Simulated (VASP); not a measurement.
# InP (F-43m) in VASP: settings compared

Aim: see how the results for InP move with the level of theory and the settings. Levels: PBEsol, r2SCAN+rVV10. Tasks: single point, relaxation of cell and atoms.

All numbers are computed with VASP 6.6.1; they aren't measurements. Logs are shortened: lines on timing, memory, paths and dates and some standing lists are left out, and cuts for length are marked.

## Step 1: The cell of the first run

It takes space group F-43m (No. 216, cubic). Conventional cell: a = 5.878 Å, b = 5.878 Å, c = 5.878 Å, α = 90.00°, β = 90.00°, γ = 90.00°. In (site symmetry -43m) has 4 P at 2.55 Å within 3.4 Å. P (site symmetry -43m) has 4 In at 2.55 Å within 3.4 Å.

## Step 2: Single point, PBEsol

File INCAR:

```
SYSTEM = InP
ALGO = Normal
EDIFF = 1E-6
ENCUT = 500
GGA = PS
GGA_COMPAT = .FALSE.
ISIF = 2
ISMEAR = -1
LASPH = .TRUE.
LCHARG = .FALSE.
LREAL = .FALSE.
LWAVE = .FALSE.
NBANDS = 16
NELM = 120
PREC = Accurate
SIGMA = 0.03
```

File KPOINTS:

```
k-points
0
G
  6 6 6
  0 0 0
```

File POSCAR:

```
InP
1.0
    0.0000000000      2.9391714502      2.9391714502
    2.9391714502      0.0000000000      2.9391714502
    2.9391714502      2.9391714502      0.0000000000
In P
1 1
Direct
    0.0000000000      0.0000000000      0.0000000000
    0.2500000000      0.2500000000      0.2500000000
```

Potentials or basis: VASP PAW PBE potentials, release 64 (In_d, P).

Started as:

```bash
cat potpaw_PBE.64/In_d/POTCAR potpaw_PBE.64/P/POTCAR > POTCAR
mpirun -np 1 vasp_std > vasp.out
```

OUTCAR:

```text
SYSTEM = InP
   EDIFF = 1E-6
   ENCUT = 500
   GGA = PS
   ISIF = 2
   ISMEAR = -1
   LASPH = .TRUE.
   LREAL = .FALSE.
   NELM = 120
   PREC = Accurate

 ion  position               nearest neighbor table
   1  0.000  0.000  0.000-   2 2.55   2 2.55   2 2.55   2 2.55
   2  0.250  0.250  0.250-   1 2.55   1 2.55   1 2.55   1 2.55

  LATTYP: Found a face centered cubic cell.
 ALAT       =     5.8783429004

  Lattice vectors:

 A1 = (   0.0000000000,   2.9391714502,   2.9391714502)
 A2 = (   2.9391714502,   0.0000000000,   2.9391714502)
 A3 = (   2.9391714502,   2.9391714502,   0.0000000000)

Analysis of symmetry for initial positions (statically):
=====================================================================
 Subroutine PRICEL returns:
 Original cell was already a primitive cell.

 Routine SETGRP: Setting up the symmetry group for a
 face centered cubic supercell.

 Subroutine GETGRP returns: Found 24 space group operations
 (whereof 24 operations were pure point group operations)
 out of a pool of 48 trial point group operations.

The static configuration has the point symmetry T_d .

Analysis of symmetry for dynamics (positions and initial velocities):
=====================================================================
 Subroutine PRICEL returns:
 Original cell was already a primitive cell.

 Routine SETGRP: Setting up the symmetry group for a
 face centered cubic supercell.

 Subroutine GETGRP returns: Found 24 space group operations
 (whereof 24 operations were pure point group operations)
 out of a pool of 48 trial point group operations.

The dynamic configuration has the point symmetry T_d .

 Subroutine INISYM returns: Found 24 space group operations
 (whereof 24 operations are pure point group operations),
 and found     1 'primitive' translations

----------------------------------------------------------------------------------------

                                     Primitive cell

  volume of cell :      50.7814

  direct lattice vectors                    reciprocal lattice vectors
     0.000000000  2.939171450  2.939171450    -0.170115969  0.170115969  0.170115969
     2.939171450  0.000000000  2.939171450     0.170115969 -0.170115969  0.170115969
     2.939171450  2.939171450  0.000000000     0.170115969  0.170115969 -0.170115969

  length of vectors
     4.156616127  4.156616127  4.156616127     0.294649502  0.294649502  0.294649502

  position of ions in fractional coordinates (direct lattice)
     0.000000000  0.000000000  0.000000000
     0.250000000  0.250000000  0.250000000

  ion indices of the primitive-cell ions
   primitive index   ion index
                 1           1
                 2           2

----------------------------------------------------------------------------------------

 KPOINTS: k-points

Automatic generation of k-mesh.
 Grid dimensions read from file:
 generate k-points for:    6    6    6

 Generating k-lattice:

  Cartesian coordinates                     Fractional coordinates (reciprocal lattice)
    -0.028352662  0.028352662  0.028352662     0.166666667  0.000000000  0.000000000
     0.028352662 -0.028352662  0.028352662     0.000000000  0.166666667  0.000000000
     0.028352662  0.028352662 -0.028352662     0.000000000  0.000000000  0.166666667

  Length of vectors
     0.049108250  0.049108250  0.049108250

  Shift w.r.t. Gamma in fractional coordinates (k-lattice)
     0.000000000  0.000000000  0.000000000

 Subroutine IBZKPT returns following result:
 ===========================================

 Found     16 irreducible k-points:

 Following reciprocal coordinates:
            Coordinates               Weight
  0.000000  0.000000  0.000000      1.000000
  0.166667  0.000000  0.000000      8.000000
  0.333333  0.000000  0.000000      8.000000
  0.500000  0.000000  0.000000      4.000000
  0.166667  0.166667  0.000000      6.000000
  0.333333  0.166667  0.000000     24.000000
[... 8 lines left out ...]
 -0.333333  0.333333  0.166667     24.000000
 -0.333333  0.500000  0.166667     12.000000
   k-points           NKPTS =     16   k-points in BZ     NKDIM =     16   number of bands    NBANDS=     16
   number of dos      NEDOS =    301   number of ions     NIONS =      2
   total plane-waves  NPLWV =  27000
   dimension x,y,z NGX =    30 NGY =   30 NGZ =   30
   dimension x,y,z NGXF=    60 NGYF=   60 NGZF=   60
   ions per type =               1   1
   NGX,Y,Z   is equivalent  to a cutoff of  12.00, 12.00, 12.00 a.u.
   NGXF,Y,Z  is equivalent  to a cutoff of  24.00, 24.00, 24.00 a.u.
 SYSTEM =  InP
   PREC   = accura    normal or accurate (medium, high low for compatibility)
   ISTART =      0    job   : 0-new  1-cont  2-samecut
   ICHARG =      2    charge: 1-file 2-atom 10-const
   ISPIN  =      1    spin polarized calculation?
   LNONCOLLINEAR =      F non collinear calculations
   LSORBIT =      F    spin-orbit coupling
   LASPH  =      T    aspherical Exc in radial PAW
   ENCUT  =  500.0 eV  36.75 Ry    6.06 a.u.   7.58  7.58  7.58*2*pi/ulx,y,z
   NELM   =    120;   NELMIN=  2; NELMDL= -5     # of ELM steps
   EDIFF  = 0.1E-05   stopping-criterion for ELM
   LREAL  =      F    real-space projection
   EDIFFG = 0.1E-04   stopping-criterion for IOM
   NSW    =      0    number of steps for IOM
   IBRION =     -1    ionic relax: 0-MD 1-quasi-New 2-CG
   NFREE  =      0    steps in history (QN), initial steepest desc. (CG)
   ISIF   =      2    stress and relaxation
   ISYM   =      2    0-nonsym 1-usesym 2-fastsym
   POTIM  = 0.5000    time-step for ionic-motion
   TEBEG  =    0.0;   TEEND  =   0.0 temperature during run
   PSTRESS=    0.0 pullay stress
   NELECT =      18.0000    total number of electrons
   NUPDOWN=      -1.0000    fix difference up-down
   EMIN   =  10.00;   EMAX   =-10.00  energy-range for DOS
   EFERMI =   0.00;   METHOD = LEGACY
   ISMEAR =    -1;   SIGMA  =   0.03  broadening in eV -4-tet -1-fermi 0-gaus
   EFERMI_NEDOS =   21; number of points for ismear=-14 and -15
   IALGO  =     38    algorithm
   IMIX   =      4    mixing-type and parameters
     AMIX     =   0.40;   BMIX     =  1.00
     AMIX_MAG =   1.60;   BMIX_MAG =  1.00
  volume/ion in A,a.u.               =      25.39       171.34
  Fermi-wavevector in a.u.,A,eV,Ry     =   1.158593  2.189423 18.263601  1.342337
  Thomas-Fermi vector in A             =   2.295193
   LORBIT       =      0    0 simple, 1 ext, 2 COOP (PROOUT), +10 PAW based schemes
   GGA     = PS    functional components
   LHFCALC =     F    Hartree Fock is set to
   AEXX    =    0.0000 exact exchange contribution
   IVDW    =     0    specifies the selected vdW correction
   LEPSILON=     F    determine dielectric tensor
   LRPA    =     F    only Hartree local field effects (RPA)
 non-spin polarized calculation
  energy-cutoff  :      500.00
  volume of cell :       50.78
 maximum number of plane-waves:      1308
   NGX = 15   NGY = 15   NGZ = 15

 number of electron      18.0000005 magnetization

 Free energy of the ion-electron system (eV)
  ---------------------------------------------------
  ext. energy  EPLUGINS =         0.00000000
  ---------------------------------------------------
  free energy    TOTEN  =        -9.14296380 eV

  energy without entropy =       -9.14296298  energy(sigma->0) =       -9.14296339

 E-fermi :   5.3007     XC(G=0):  -9.4377

 val. band max:        5.0019536887   @ k =   0.0000   0.0000   0.0000
 cond. band min:       5.5665467535   @ k =   0.0000   0.0000   0.0000
 fundamental gap:      0.5645930647
 Fermi energy:         5.3007338492

 k-point     1 :       0.0000    0.0000    0.0000
  band No.  band energies     occupation
      1      -9.1374      2.00000
      2      -9.1374      2.00000
      3      -9.1374      2.00000
      4      -8.9876      2.00000
      5      -8.9876      2.00000
      6      -6.4863      2.00000
[... 8 lines left out ...]
     15      14.4137      0.00000
     16      14.4137      0.00000

 k-point     2 :       0.1667    0.0000    0.0000
  band No.  band energies     occupation
      1      -9.1689      2.00000
      2      -9.1252      2.00000
      3      -9.1252      2.00000
      4      -8.9872      2.00000
      5      -8.9872      2.00000
      6      -6.1744      2.00000
[... 8 lines left out ...]
     15      13.5477      0.00000
     16      14.2549      0.00000

 k-point     3 :       0.3333    0.0000    0.0000
  band No.  band energies     occupation
      1      -9.2273      2.00000
      2      -9.1057      2.00000
      3      -9.1057      2.00000
      4      -8.9809      2.00000
      5      -8.9809      2.00000
      6      -5.3680      2.00000
[... 8 lines left out ...]
     15      14.0243      0.00000
     16      14.0243      0.00000

 k-point     4 :       0.5000    0.0000    0.0000
  band No.  band energies     occupation
      1      -9.2547      2.00000
      2      -9.0992      2.00000
      3      -9.0992      2.00000
      4      -8.9743      2.00000
      5      -8.9743      2.00000
      6      -4.7647      2.00000
[... 8 lines left out ...]
     15      15.5871      0.00000
     16      15.5871      0.00000

 k-point     5 :       0.1667    0.1667    0.0000
  band No.  band energies     occupation
      1      -9.1910      2.00000
      2      -9.1126      2.00000
      3      -9.1126      2.00000
      4      -8.9984      2.00000
      5      -8.9790      2.00000
      6      -6.0720      2.00000
[... 8 lines left out ...]
     15      14.6649      0.00000
     16      15.2717      0.00000

 k-point     6 :       0.3333    0.1667    0.0000
  band No.  band energies     occupation
      1      -9.2366      2.00000
      2      -9.0952      2.00000
      3      -9.0900      2.00000
      4      -9.0031      2.00000
      5      -8.9715      2.00000
      6      -5.4225      2.00000
[... 8 lines left out ...]
     15      14.9168      0.00000
     16      15.5766      0.00000

 k-point     7 :       0.5000    0.1667    0.0000
  band No.  band energies     occupation
      1      -9.2624      2.00000
      2      -9.0912      2.00000
      3      -9.0813      2.00000
      4      -8.9918      2.00000
      5      -8.9710      2.00000
      6      -4.6473      2.00000
[... 8 lines left out ...]
     15      15.6434      0.00000
     16      15.8097      0.00000

 k-point     8 :      -0.3333    0.1667    0.0000
  band No.  band energies     occupation
      1      -9.2504      2.00000
      2      -9.0944      2.00000
      3      -9.0887      2.00000
      4      -8.9849      2.00000
      5      -8.9805      2.00000
      6      -4.8647      2.00000
[... 8 lines left out ...]
     15      14.8799      0.00000
     16      16.0243      0.00000

 k-point     9 :      -0.1667    0.1667    0.0000
  band No.  band energies     occupation
      1      -9.2086      2.00000
      2      -9.1107      2.00000
      3      -9.1053      2.00000
      4      -8.9928      2.00000
      5      -8.9803      2.00000
      6      -5.6918      2.00000
[... 8 lines left out ...]
     15      14.3531      0.00000
     16      15.7454      0.00000

 k-point    10 :       0.3333    0.3333    0.0000
  band No.  band energies     occupation
      1      -9.2807      2.00000
      2      -9.0611      2.00000
      3      -9.0611      2.00000
      4      -9.0243      2.00000
      5      -8.9617      2.00000
      6      -4.9898      2.00000
[... 8 lines left out ...]
     15      15.3087      0.00000
     16      18.1342      0.00000

 k-point    11 :       0.5000    0.3333    0.0000
  band No.  band energies     occupation
      1      -9.2973      2.00000
      2      -9.0581      2.00000
      3      -9.0483      2.00000
      4      -9.0223      2.00000
      5      -8.9609      2.00000
      6      -4.3327      2.00000
[... 8 lines left out ...]
     15      15.8221      0.00000
     16      16.9225      0.00000

 k-point    12 :      -0.3333    0.3333    0.0000
  band No.  band energies     occupation
      1      -9.2781      2.00000
      2      -9.0777      2.00000
      3      -9.0592      2.00000
      4      -9.0019      2.00000
      5      -8.9758      2.00000
      6      -4.2572      2.00000
[... 8 lines left out ...]
     15      14.1361      0.00000
     16      17.9954      0.00000

 k-point    13 :       0.5000    0.5000    0.0000
  band No.  band energies     occupation
      1      -9.3199      2.00000
      2      -9.0387      2.00000
      3      -9.0344      2.00000
      4      -9.0344      2.00000
      5      -8.9530      2.00000
      6      -4.1097      2.00000
[... 8 lines left out ...]
     15      15.7607      0.00000
     16      16.7395      0.00000

 k-point    14 :       0.5000    0.3333    0.1667
  band No.  band energies     occupation
      1      -9.2675      2.00000
      2      -9.0840      2.00000
      3      -9.0656      2.00000
      4      -9.0071      2.00000
      5      -8.9696      2.00000
      6      -4.7390      2.00000
[... 8 lines left out ...]
     15      15.9898      0.00000
     16      16.6629      0.00000

 k-point    15 :      -0.3333    0.3333    0.1667
  band No.  band energies     occupation
      1      -9.2769      2.00000
      2      -9.0846      2.00000
      3      -9.0550      2.00000
      4      -9.0017      2.00000
      5      -8.9744      2.00000
      6      -4.2560      2.00000
[... 8 lines left out ...]
     15      15.9629      0.00000
     16      16.5043      0.00000

 k-point    16 :      -0.3333    0.5000    0.1667
  band No.  band energies     occupation
      1      -9.2961      2.00000
      2      -9.0665      2.00000
      3      -9.0424      2.00000
      4      -9.0159      2.00000
      5      -8.9661      2.00000
      6      -4.0505      2.00000
[... 8 lines left out ...]
     15      16.2051      0.00000
     16      16.8844      0.00000

------------------------ aborting loop because EDIFF is reached ----------------------------------------

  FORCE on cell =-STRESS in cart. coord.  units (eV):
  Direction    XX          YY          ZZ          XY          YZ          ZX
  --------------------------------------------------------------------------------------
  -------------------------------------------------------------------------------------
  Total       -0.0069679     -0.0069679     -0.0069679      0.0000000      0.0000000     -0.0000000
  in kB       -0.2198415     -0.2198415     -0.2198415      0.0000000      0.0000000     -0.0000000
  external PRESSURE =      -0.2198415 kB  Pullay stress =       0.0000000 kB

 VOLUME and BASIS-vectors are now :
 -----------------------------------------------------------------------------
  energy-cutoff  :      500.00
  volume of cell :       50.78
      direct lattice vectors                 reciprocal lattice vectors
     0.000000000  2.939171450  2.939171450    -0.170115969  0.170115969  0.170115969
     2.939171450  0.000000000  2.939171450     0.170115969 -0.170115969  0.170115969
     2.939171450  2.939171450  0.000000000     0.170115969  0.170115969 -0.170115969

 POSITION                                       TOTAL-FORCE (eV/Angst)
 -----------------------------------------------------------------------------------
      0.00000      0.00000      0.00000         0.000000      0.000000      0.000000
      1.46959      1.46959      1.46959        -0.000000     -0.000000     -0.000000
 -----------------------------------------------------------------------------------
    total drift:                                0.000000      0.000000     -0.000000

  FREE ENERGIE OF THE ION-ELECTRON SYSTEM (eV)
  ---------------------------------------------------
  free  energy   TOTEN  =        -9.1429637980 eV

  energy  without entropy=       -9.1429629774  energy(sigma->0) =       -9.14296339
```

Run time: 25 s. Hardware: 1 thread of Intel Xeon 8259CL, shared host; peak memory 0.17 GiB.

What came out:

```
Free energy            : -9.1430 eV
Pressure               : 0.0 GPa
Band gap on the k mesh : 0.56 eV
```

Caveat: semilocal functionals underestimate gaps, and a narrow one can read as zero; the PAW data sets were made with another functional, which shifts forces and pressure a little; spin-orbit coupling is left out, which moves the levels of the heavy elements.

(Continued in part 2 of 2.)
